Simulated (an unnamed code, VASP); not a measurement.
Bi4Te: VASP beside the unnamed code

```
Bi Te
1.0
    -3.61825    3.61825    3.61825
     3.61825   -3.61825    3.61825
     3.61825    3.61825   -3.61825
Bi Te
4 1
Direct
  0.00000 0.00000 0.50000
  0.50000 0.00000 0.00000
  0.00000 0.50000 0.00000
  0.50000 0.50000 0.50000
  0.00000 0.00000 0.00000
```

Change from the starting cell: species swapped into the Hg4Pt type (Im-3m, No. 229).

Alike in both runs: functional PBE; k mesh 8 × 8 × 8; occupations gaussian, width 0.1 eV; no spin polarisation.

The unnamed code relaxed the structure, and its values are those at the end. VASP's run is a single point on that final structure, the one shown.

```csv
,VASP,unnamed code
version,VASP 6.6.1,unnamed code
potentials or method,"VASP PAW PBE potentials, release 64 (Bi_d, Te)","scalar-relativistic, plane waves, PAW"
plane-wave cutoff (eV),520,420
valence electrons in the cell,66,76
```

|  | VASP | unnamed code | unnamed code less VASP |
| --- | --- | --- | --- |
| gap on the k mesh at the Fermi level (eV) | none | none | - |
| pressure (GPa) | -0.1 | 0.0 | +0.06 |

A gap of «none» marks a metal or a gap that the smearing closes. VASP's potentials hold 66 valence electrons a cell and the unnamed code's 76, so a difference there can come from the potentials and not from the codes.

Neither program's run includes spin-orbit coupling.

Time and hardware:

|  | VASP | unnamed code |
| --- | --- | --- |
| wall time | not given | 67 s |
| run on | 1 core | 1 thread |
| processor | virtual AMD Turin | Arm Neoverse V1 |
| launch command | `mpirun -np 1 vasp_std > vasp.out` | `dft run input.yaml --threads 1 --pin off --max-ram 2560MiB --backend cpu --events-out ev --progress --plain --runs-dir out` |

Each run was timed once on a host shared with other jobs, which can slow it. The unnamed code's time covers its whole relaxation, of 4 steps. The unnamed code was a development build.
